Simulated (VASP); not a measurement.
# SnTe in VASP: settings compared

Aim: see how the results for SnTe move with the level of theory and the settings. Levels: LDA, PBEsol. Tasks: single point, relaxation of cell and atoms.

Program: VASP 6.6.1. These are calculated values, not measurements. Logs are shortened: lines on timing, memory, paths and dates and some standing lists are left out, and cuts for length are marked.

## 1. The cell of the first run

The cell holds a slab with vacuum, 2 atoms: a = 4.155 Å, b = 4.155 Å, c = 27.159 Å, α = 90.00°, β = 90.00°, γ = 120.00°.

## 2. Single point, LDA

Contents of INCAR:

```
PREC = Accurate
ENCUT = 400
EDIFF = 1E-6
ISMEAR = 0
SIGMA = 0.01
LREAL = False
LASPH = True
NELM = 120
ALGO = Normal
ISIF = 2
LWAVE = False
LCHARG = False
LDIPOL = True
IDIPOL = 3
DIPOL = 0.5 0.5 0.302
NBANDS = 17
GGA_COMPAT = False
NELMDL = -8
```

Contents of KPOINTS:

```
Automatic mesh
0
Gamma
  12 12 1
```

Contents of POSCAR:

```
SnTe
1.0
    4.1550730442      0.0000000000      0.0000000000
   -2.0775365221      3.5983988108      0.0000000000
    0.0000000000      0.0000000000     27.1593486940
Sn Te
1 1
Direct
    0.3333333333      0.6666666667      0.2712399787
    0.6666666667      0.3333333333      0.3326036622
```

Potentials or basis: VASP PAW LDA potentials, release 64 (Sn_d, Te).

Command:

```bash
$ cat potpaw_LDA.64/Sn_d/POTCAR potpaw_LDA.64/Te/POTCAR > POTCAR
$ mpirun -np 1 vasp_std > vasp.out
```

OUTCAR:

```text
PREC = Accurate
   ENCUT = 400
   EDIFF = 1E-6
   ISMEAR = 0
   LREAL = False
   LASPH = True
   NELM = 120
   ISIF = 2
   NELMDL = -8

 ion  position               nearest neighbor table
   1  0.333  0.667  0.271-   2 2.92   2 2.92   2 2.92
   2  0.667  0.333  0.333-   1 2.92   1 2.92   1 2.92

  LATTYP: Found a hexagonal cell.
 ALAT       =     4.1550730442
 C/A-ratio  =     6.5364311060

  Lattice vectors:

 A1 = (   4.1550730442,   0.0000000000,   0.0000000000)
 A2 = (  -2.0775365221,   3.5983988108,   0.0000000000)
 A3 = (   0.0000000000,   0.0000000000,  27.1593486940)

Analysis of symmetry for initial positions (statically):
=====================================================================
 Subroutine PRICEL returns:
 Original cell was already a primitive cell.

 Routine SETGRP: Setting up the symmetry group for a
 hexagonal supercell.

 Subroutine GETGRP returns: Found  6 space group operations
 (whereof  6 operations were pure point group operations)
 out of a pool of 24 trial point group operations.

The static configuration has the point symmetry C_3v.

Analysis of symmetry for dynamics (positions and initial velocities):
=====================================================================
 Subroutine PRICEL returns:
 Original cell was already a primitive cell.

 Routine SETGRP: Setting up the symmetry group for a
 hexagonal supercell.

 Subroutine GETGRP returns: Found  6 space group operations
 (whereof  6 operations were pure point group operations)
 out of a pool of 24 trial point group operations.

The dynamic configuration has the point symmetry C_3v.

 Subroutine INISYM returns: Found  6 space group operations
 (whereof  6 operations are pure point group operations),
 and found     1 'primitive' translations

----------------------------------------------------------------------------------------

                                     Primitive cell

  volume of cell :     406.0760

  direct lattice vectors                    reciprocal lattice vectors
     4.155073044  0.000000000  0.000000000     0.240669656  0.138950691  0.000000000
    -2.077536522  3.598398811  0.000000000     0.000000000  0.277901381  0.000000000
     0.000000000  0.000000000 27.159348694     0.000000000  0.000000000  0.036819734

  length of vectors
     4.155073044  4.155073044 27.159348694     0.277901381  0.277901381  0.036819734

  position of ions in fractional coordinates (direct lattice)
     0.333333333  0.666666667  0.271239979
     0.666666667  0.333333333  0.332603662

  ion indices of the primitive-cell ions
   primitive index   ion index
                 1           1
                 2           2

----------------------------------------------------------------------------------------

 KPOINTS: Automatic mesh

Automatic generation of k-mesh.
 Grid dimensions read from file:
 generate k-points for:   12   12    1

 Generating k-lattice:

  Cartesian coordinates                     Fractional coordinates (reciprocal lattice)
     0.020055805  0.011579224  0.000000000     0.083333333  0.000000000  0.000000000
     0.000000000  0.023158448  0.000000000     0.000000000  0.083333333  0.000000000
     0.000000000  0.000000000  0.036819734     0.000000000  0.000000000  1.000000000

  Length of vectors
     0.023158448  0.023158448  0.036819734

  Shift w.r.t. Gamma in fractional coordinates (k-lattice)
     0.000000000  0.000000000  0.000000000

 Subroutine IBZKPT returns following result:
 ===========================================

 Found     19 irreducible k-points:

 Following reciprocal coordinates:
            Coordinates               Weight
  0.000000  0.000000  0.000000      1.000000
  0.083333  0.000000  0.000000      6.000000
  0.166667  0.000000  0.000000      6.000000
  0.250000  0.000000  0.000000      6.000000
  0.333333 -0.000000  0.000000      6.000000
  0.416667  0.000000  0.000000      6.000000
[... 11 lines left out ...]
  0.333333  0.250000  0.000000     12.000000
  0.333333  0.333333  0.000000      2.000000
   k-points           NKPTS =     19   k-points in BZ     NKDIM =     19   number of bands    NBANDS=     17
   number of dos      NEDOS =    301   number of ions     NIONS =      2
   total plane-waves  NPLWV = 141120
   dimension x,y,z NGX =    28 NGY =   28 NGZ =  180
   dimension x,y,z NGXF=    56 NGYF=   56 NGZF=  360
   ions per type =               1   1
   NGX,Y,Z   is equivalent  to a cutoff of  11.20, 11.20, 11.02 a.u.
   NGXF,Y,Z  is equivalent  to a cutoff of  22.41, 22.41, 22.04 a.u.
 SYSTEM =  unknown system
   PREC   = accura    normal or accurate (medium, high low for compatibility)
   ISTART =      0    job   : 0-new  1-cont  2-samecut
   ICHARG =      2    charge: 1-file 2-atom 10-const
   ISPIN  =      1    spin polarized calculation?
   LNONCOLLINEAR =      F non collinear calculations
   LSORBIT =      F    spin-orbit coupling
   LASPH  =      T    aspherical Exc in radial PAW
   ENCUT  =  400.0 eV  29.40 Ry    5.42 a.u.   6.78  6.78 44.29*2*pi/ulx,y,z
   NELM   =    120;   NELMIN=  2; NELMDL= -8     # of ELM steps
   EDIFF  = 0.1E-05   stopping-criterion for ELM
   LREAL  =      F    real-space projection
   EDIFFG = 0.1E-04   stopping-criterion for IOM
   NSW    =      0    number of steps for IOM
   IBRION =     -1    ionic relax: 0-MD 1-quasi-New 2-CG
   NFREE  =      0    steps in history (QN), initial steepest desc. (CG)
   ISIF   =      2    stress and relaxation
   ISYM   =      2    0-nonsym 1-usesym 2-fastsym
   POTIM  = 0.5000    time-step for ionic-motion
   TEBEG  =    0.0;   TEEND  =   0.0 temperature during run
   PSTRESS=    0.0 pullay stress
   NELECT =      20.0000    total number of electrons
   NUPDOWN=      -1.0000    fix difference up-down
   EMIN   =  10.00;   EMAX   =-10.00  energy-range for DOS
   EFERMI =   0.00;   METHOD = LEGACY
   ISMEAR =     0;   SIGMA  =   0.01  broadening in eV -4-tet -1-fermi 0-gaus
   EFERMI_NEDOS =   21; number of points for ismear=-14 and -15
   IALGO  =     38    algorithm
   IMIX   =      4    mixing-type and parameters
     AMIX     =   0.40;   BMIX     =  1.00
     AMIX_MAG =   1.60;   BMIX_MAG =  1.00
  volume/ion in A,a.u.               =     203.04      1370.17
  Fermi-wavevector in a.u.,A,eV,Ry     =   0.600089  1.134004  4.899552  0.360107
[... 33 lines left out ...]
 cond. band min:      -1.9935888730   @ k =   0.3333  -0.0000   0.0000
 fundamental gap:      1.8459313464
 Fermi energy:        -3.7503731138

 k-point     1 :       0.0000    0.0000    0.0000
  band No.  band energies     occupation
      1     -24.3616      2.00000
      2     -24.3616      2.00000
      3     -24.3085      2.00000
      4     -24.3085      2.00000
      5     -24.2948      2.00000
      6     -15.0915      2.00000
[... 9 lines left out ...]
     16       1.7723      0.00000
     17       2.2132      0.00000

 k-point     2 :       0.0833    0.0000    0.0000
  band No.  band energies     occupation
      1     -24.3621      2.00000
      2     -24.3604      2.00000
      3     -24.3094      2.00000
      4     -24.3086      2.00000
      5     -24.2941      2.00000
      6     -15.0327      2.00000
[... 9 lines left out ...]
     16       1.8540      0.00000
     17       2.2948      0.00000

 k-point     3 :       0.1667    0.0000    0.0000
  band No.  band energies     occupation
      1     -24.3635      2.00000
      2     -24.3569      2.00000
      3     -24.3117      2.00000
      4     -24.3090      2.00000
      5     -24.2920      2.00000
      6     -14.8618      2.00000
[... 9 lines left out ...]
     16       2.0840      0.00000
     17       2.5281      0.00000

 k-point     4 :       0.2500    0.0000    0.0000
  band No.  band energies     occupation
      1     -24.3655      2.00000
      2     -24.3522      2.00000
      3     -24.3148      2.00000
      4     -24.3095      2.00000
      5     -24.2891      2.00000
      6     -14.5985      2.00000
[... 9 lines left out ...]
     16       2.4486      0.00000
     17       2.8790      0.00000

 k-point     5 :       0.3333   -0.0000    0.0000
  band No.  band energies     occupation
      1     -24.3677      2.00000
      2     -24.3475      2.00000
      3     -24.3177      2.00000
      4     -24.3099      2.00000
      5     -24.2862      2.00000
      6     -14.2861      2.00000
[... 9 lines left out ...]
     16       2.9026      0.00000
     17       3.3023      0.00000

 k-point     6 :       0.4167    0.0000    0.0000
  band No.  band energies     occupation
      1     -24.3695      2.00000
      2     -24.3442      2.00000
      3     -24.3197      2.00000
      4     -24.3101      2.00000
      5     -24.2840      2.00000
      6     -14.0088      2.00000
[... 9 lines left out ...]
     16       3.5096      0.00000
     17       3.7880      0.00000

 k-point     7 :       0.5000    0.0000    0.0000
  band No.  band energies     occupation
      1     -24.3701      2.00000
      2     -24.3430      2.00000
      3     -24.3205      2.00000
      4     -24.3101      2.00000
      5     -24.2831      2.00000
      6     -13.8919      2.00000
[... 9 lines left out ...]
     16       3.6713      0.00000
     17       3.9783      0.00000

 k-point     8 :       0.0833    0.0833    0.0000
  band No.  band energies     occupation
      1     -24.3629      2.00000
      2     -24.3581      2.00000
      3     -24.3109      2.00000
      4     -24.3089      2.00000
      5     -24.2927      2.00000
      6     -14.9177      2.00000
[... 9 lines left out ...]
     16       2.0057      0.00000
     17       2.4552      0.00000
[... 103 lines left out ...]
      1     -24.3657      2.00000
      2     -24.3487      2.00000
      3     -24.3174      2.00000
      4     -24.3111      2.00000
      5     -24.2853      2.00000
      6     -14.1624      2.00000
[... 9 lines left out ...]
     16       3.1035      0.00000
     17       3.4081      0.00000

 k-point    15 :       0.3333    0.1667    0.0000
  band No.  band energies     occupation
      1     -24.3663      2.00000
      2     -24.3467      2.00000
      3     -24.3186      2.00000
      4     -24.3117      2.00000
      5     -24.2836      2.00000
      6     -13.9096      2.00000
[... 9 lines left out ...]
     16       3.7199      0.00000
     17       4.0041      0.00000

 k-point    16 :       0.4167    0.1667    0.0000
  band No.  band energies     occupation
      1     -24.3665      2.00000
      2     -24.3460      2.00000
      3     -24.3190      2.00000
      4     -24.3119      2.00000
      5     -24.2830      2.00000
      6     -13.8047      2.00000
[... 9 lines left out ...]
     16       4.0039      0.00000
     17       4.1426      0.00000

 k-point    17 :       0.2500    0.2500    0.0000
  band No.  band energies     occupation
      1     -24.3646      2.00000
      2     -24.3484      2.00000
      3     -24.3177      2.00000
      4     -24.3125      2.00000
      5     -24.2837      2.00000
      6     -13.9154      2.00000
[... 9 lines left out ...]
     16       3.4066      0.00000
     17       3.6867      0.00000

 k-point    18 :       0.3333    0.2500    0.0000
  band No.  band energies     occupation
      1     -24.3637      2.00000
      2     -24.3484      2.00000
      3     -24.3175      2.00000
      4     -24.3136      2.00000
      5     -24.2829      2.00000
      6     -13.7529      2.00000
[... 9 lines left out ...]
     16       3.7435      0.00000
     17       4.2320      0.00000

 k-point    19 :       0.3333    0.3333    0.0000
  band No.  band energies     occupation
      1     -24.3623      2.00000
      2     -24.3495      2.00000
      3     -24.3162      2.00000
      4     -24.3151      2.00000
      5     -24.2827      2.00000
      6     -13.6924      2.00000
[... 9 lines left out ...]
     16       4.1528      0.00000
     17       4.1901      0.00000

------------------------ aborting loop because EDIFF is reached ----------------------------------------

 vacuum level on the upper side and lower side of the slab       (xc-potential included)         0.232        -0.244

  FORCE on cell =-STRESS in cart. coord.  units (eV):
  Direction    XX          YY          ZZ          XY          YZ          ZX
  --------------------------------------------------------------------------------------
  -------------------------------------------------------------------------------------
  Total       -0.9762795     -0.9762795     -0.3204104      0.0000000     -0.0000000      0.0000000
  in kB       -3.8519217     -3.8519217     -1.2641829      0.0000000     -0.0000000      0.0000000
  external PRESSURE =      -2.9893421 kB  Pullay stress =       0.0000000 kB

 VOLUME and BASIS-vectors are now :
 -----------------------------------------------------------------------------
  energy-cutoff  :      400.00
  volume of cell :      406.08
      direct lattice vectors                 reciprocal lattice vectors
     4.155073044  0.000000000  0.000000000     0.240669656  0.138950691  0.000000000
    -2.077536522  3.598398811  0.000000000     0.000000000  0.277901381  0.000000000
     0.000000000  0.000000000 27.159348694     0.000000000  0.000000000  0.036819734

 POSITION                                       TOTAL-FORCE (eV/Angst)
 -----------------------------------------------------------------------------------
     -0.00000      2.39893      7.36670         0.000000      0.000000      0.181498
      2.07754      1.19947      9.03330        -0.000000     -0.000000     -0.181498
 -----------------------------------------------------------------------------------
    total drift:                               -0.000000      0.000000      0.000281

  FREE ENERGIE OF THE ION-ELECTRON SYSTEM (eV)
  ---------------------------------------------------
  free  energy   TOTEN  =        -8.2537284948 eV

  energy  without entropy=       -8.2537284948  energy(sigma->0) =       -8.25372849

 vacuum level on the upper side and lower side of the slab         1.956         1.469
```

Wall time 2.2 min (1 thread of Intel Xeon 8481C, shared host); peak memory 0.34 GiB.

Results:

```yaml
Free_energy: -8.2537 eV
Largest_force: 0.181 eV/Å
Band_gap_on_the_k_mesh: 1.85 eV (least direct gap 2.04 eV)
```

Forces on the atoms (eV/Å):
```
Sn   0.000  0.000  0.181
Te   0.000  0.000 -0.181
```

Caveat: spin-orbit coupling is left out, which moves the levels of the heavy elements.

## 3. Single point, PBEsol

This run uses another cell than the first one.

Contents of INCAR:

```
  PREC = Accurate
  ENCUT = 400
  EDIFF = 1E-6
  ISMEAR = -1
  SIGMA = 0.02
  LREAL = False
  LASPH = True
  NELM = 120
  ALGO = Normal
  ISIF = 2
  LWAVE = False
  LCHARG = True
  LDIPOL = True
  IDIPOL = 3
  DIPOL = 0.5 0.5 0.302
  GGA = PS
  LELF = True
  LVHAR = True
  LVACPOTAV = True
  NBANDS = 17
  GGA_COMPAT = False
  NELMDL = -8
```

Contents of KPOINTS:

```
regular mesh
0
Gamma
  6 6 1
```

Contents of POSCAR:

```
SnTe
1.0
    4.0870093161      0.0000000000      0.0000000000
   -2.0435046581      3.5394538932      0.0000000000
    0.0000000000      0.0000000000     27.1593486940
Sn Te
1 1
Direct
    0.3333333333      0.6666666667      0.2708282355
    0.6666666667      0.3333333333      0.3330154054
```

Potentials or basis: VASP PAW PBE potentials, release 64 (Sn_d, Te).

Command:

```bash
$ cat potpaw_PBE.64/Sn_d/POTCAR potpaw_PBE.64/Te/POTCAR > POTCAR
$ mpirun -np 1 vasp_std > vasp.out
```

Run time: 100 s. Hardware: 1 thread of Intel Xeon 8481C, shared host; peak memory 0.36 GiB.

The run converged. Its results:

```
Free energy            : -7.8893 eV
Largest force          : 0.040 eV/Å
Band gap on the k mesh : 1.74 eV (least direct gap 2.18 eV)
```

Forces on the atoms (eV/Å):
```
Sn   0.000  0.000 -0.040
Te   0.000  0.000  0.040
```

Levels at points of the mesh, in eV from the valence-band top:
```csv
k point,band 6,band 7,band 8,band 9,band 10,band 11,band 12,band 13,band 14,band 15
"(0.00, 0.00, 0.00)",-11.50,-5.72,-0.46,0.00,0.00,2.18,3.79,3.79,4.71,5.06
"(0.50, 0.00, 0.00)",-10.19,-6.44,-2.68,-1.31,-1.12,1.98,2.95,4.14,5.47,7.32
```

Caveat: the PAW data sets were made with another functional, which shifts forces and pressure a little; spin-orbit coupling is left out, which moves the levels of the heavy elements.

## 4. Relaxation of cell and atoms, PBEsol

This run uses another cell than the first one.

Contents of INCAR:

```
PREC = Accurate
ENCUT = 500
EDIFF = 1E-7
ISMEAR = -1
SIGMA = 0.02
LREAL = False
LASPH = True
NELM = 120
ALGO = Normal
ISIF = 3
LWAVE = False
LCHARG = False
LDIPOL = True
IDIPOL = 3
DIPOL = 0.5 0.5 0.333
GGA = PS
IBRION = 2
NSW = 80
EDIFFG = -0.005
GGA_COMPAT = False
NELMIN = 4
NELMDL = -8
```

KPOINTS is that of step 3.

Contents of POSCAR:

```
SnTe
1.0
    4.1946892855      0.0000000000      0.0000000000
   -2.0973446428      3.6327074823      0.0000000000
    0.0000000000      0.0000000000     24.6000000000
Sn Te
1 1
Direct
    0.3333333333      0.6666666667      0.2991936108
    0.6666666667      0.3333333333      0.3674730558
```

Command:

```bash
$ cat potpaw_PBE.64/Sn_d/POTCAR potpaw_PBE.64/Te/POTCAR > POTCAR
$ mpirun -np 1 vasp_std > vasp.out
```

Run time: 4.8 min. Hardware: 1 thread of Intel Xeon 8481C, shared host; peak memory 0.48 GiB.

The run converged. Its results:

```
Free energy                           : -7.8903 eV
Relaxed cell                          : a = 4.084 Å, b = 4.084 Å, c = 24.671 Å, α = 90.00°, β = 90.00°, γ = 120.00°
Space group after relaxing (to 0.1 Å) : P3m1 (No. 156)
Energy gained by relaxing             : 10.9 meV/atom
Ionic steps                           : 7
Band gap on the k mesh                : 1.72 eV (least direct gap 2.18 eV)
```

Step by step:
```csv
step,energy change (eV),largest force (eV/Å),pressure (GPa),volume (Å³)
1,0.0000,0.2154,-0.30,374.86
2,-0.0140,0.3337,0.12,356.30
3,-0.0163,0.1786,0.00,361.15
4,-0.0205,0.0876,0.00,358.55
5,-0.0217,0.0068,0.00,356.32
6,-0.0217,0.0002,0.00,356.46
7,-0.0217,0.0016,0.00,356.43
```

Final structure:
```
Sn Te
1.0
     4.08440    0.00000    0.00000
    -2.04220    3.53719    0.00000
     0.00000    0.00000   24.67114
Sn Te
1 1
Direct
  0.33333 0.66667 0.29898
  0.66667 0.33333 0.36768
```

Levels at points of the mesh, in eV from the valence-band top:
| k point | band 6 | band 7 | band 8 | band 9 | band 10 | band 11 | band 12 | band 13 | band 14 |
| --- | --- | --- | --- | --- | --- | --- | --- | --- | --- |
| (0.00, 0.00, 0.00) | -11.51 | -5.75 | -0.49 | 0.00 | 0.00 | 2.18 | 3.78 | 3.78 | 4.69 |
| (0.50, 0.00, 0.00) | -10.20 | -6.45 | -2.70 | -1.31 | -1.15 | 1.96 | 2.92 | 4.12 | 5.44 |

Caveat: the relaxation moved the vacuum too, so the length across it says nothing of the material; the PAW data sets were made with another functional, which shifts forces and pressure a little; spin-orbit coupling is left out, which moves the levels of the heavy elements.

## 5. The runs side by side

| task | level | potentials or basis | cell | k mesh | cutoff (eV) | smearing | gap on the mesh (eV) | largest force (eV/Å) |
| --- | --- | --- | --- | --- | --- | --- | --- | --- |
| single point | LDA | VASP PAW LDA potentials, release 64 (Sn_d, Te) | a = 4.155, b = 4.155, c = 27.159 Å, angles 90.0, 90.0, 120.0°, 2 atoms, atomic positions A | 12 × 12 × 1 | 400 | gaussian 0.01 eV | 1.85 | 0.18 |
| single point | PBEsol | VASP PAW PBE potentials, release 64 (Sn_d, Te) | a = 4.087, b = 4.087, c = 27.159 Å, angles 90.0, 90.0, 120.0°, 2 atoms, atomic positions B | 6 × 6 × 1 | 400 | fermi-dirac 0.02 eV | 1.74 | 0.04 |
| relaxation of cell and atoms | PBEsol | VASP PAW PBE potentials, release 64 (Sn_d, Te) | relaxed from a = 4.195, b = 4.195, c = 24.600 Å, angles 90.0, 90.0, 120.0°, 2 atoms, atomic positions C | 6 × 6 × 1 | 500 | fermi-dirac 0.02 eV | 1.72 | - |

Alike in all rows: no spin polarisation.

Caveats: spin-orbit coupling is left out, which moves the levels of the heavy elements; the PAW data sets were made with another functional, which shifts forces and pressure a little (at least some runs); the relaxation moved the vacuum too, so the length across it says nothing of the material (at least some runs).

Total energies depend on the potentials used, so only differences within one code and one set of settings carry meaning.
